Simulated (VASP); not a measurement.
## Ti: single point with LDA

Crystal: Ti.

```
Ti
1.0
     0.00000    2.00053    2.00053
     2.00053    0.00000    2.00053
     2.00053    2.00053    0.00000
Ti
1
Cartesian
  0.0000 0.0000 0.0000
```

This isn't the form of Ti at room conditions, which is hcp.

| Quantity | Value |
| --- | --- |
| Program | VASP 6.6.1 |
| Task | single point |
| Functional | LDA |
| Potentials or basis | VASP PAW LDA potentials, release 64 (Ti_sv) |
| Cutoff | 520 eV |
| k mesh | 22 × 22 × 22 |
| Occupations | gaussian, width 0.15 eV |
| Spin | collinear spin |
| Starting moments | [0.25] μB |
| Fixed moment | 0.25 μB |

* Pressure: 0.1 GPa
* Net moment: 0.25 μB per cell
* Site moments: Ti +0.18 μB
* Valence electrons inside the program's atomic spheres: Ti 10.38

It took 69 s on 1 thread of Intel(R) Xeon(R) 6975P-C (Granite Rapids), with other jobs on the host, peak memory 0.23 GiB.

Caveat: the total moment is fixed, so each spin has its own Fermi level and the state may be an excited one.
